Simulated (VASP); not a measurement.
PrScO: single point with PBE

PrScO:

```
CELL_PARAMETERS angstrom
0.00000 2.93543 6.34698
1.67043 0.00000 6.34698
1.67043 2.93543 0.00000
ATOMIC_POSITIONS crystal
Pr 0.35610 0.35610 0.64390
Sc 0.61788 0.61788 0.38212
O 0.02601 0.02601 0.97399
```

The cell was generated, and may not be a known phase.

```json
{
  "Program": "VASP 6.6.1",
  "Task": "single point",
  "Functional": "PBE",
  "Potentials or basis": "VASP PAW PBE potentials, release 64 (Pr_3, Sc_sv, O), 4f in core",
  "Cutoff": "600 eV",
  "k mesh": "7 × 7 × 7",
  "Occupations": "gaussian, width 0.2 eV",
  "Spin": "no spin polarisation",
  "Dipole correction": "no",
  "Further INCAR settings": "ALGO = Normal; EDIFF = 1e-06; NBANDS = 21"
}
```

```
Pressure               : 0.8 GPa
Largest force          : 0.154 eV/Å
Band gap on the k mesh : zero (bands 14 and 15 overlap by 0.35 eV)
```

Forces in eV/Å, atoms in the order of the input:
```
Pr   0.000  0.000 -0.006
Sc   0.000  0.000  0.154
O    0.000  0.000 -0.147
```

Stress tensor (GPa, compression positive):
```
1.05 0.00 0.00
0.00 0.66 0.00
0.00 0.00 0.66
```

Levels at points of the mesh, in eV from the Fermi level:
```tsv
k point	band 10	band 11	band 12	band 13	band 14	band 15	band 16	band 17	band 18	band 19
(0.00, 0.00, 0.00)	-5.71	-5.08	-3.77	-3.04	-1.23	0.12	1.13	1.52	2.00	2.24
```

It took 3.7 min on 1 thread of Intel(R) Xeon(R) Platinum 8259CL CPU @ 2.50GHz (Skylake/Cascade Lake), on a shared host, peak memory 0.34 GiB.

Caveat: spin-orbit coupling is left out, which moves the levels of the heavy elements; the 4f electrons are frozen in the core, so they carry no moment and show no levels; the run has no spin polarisation. Spin polarisation is off, so any magnetic state and its effect on volume and gap are missing.
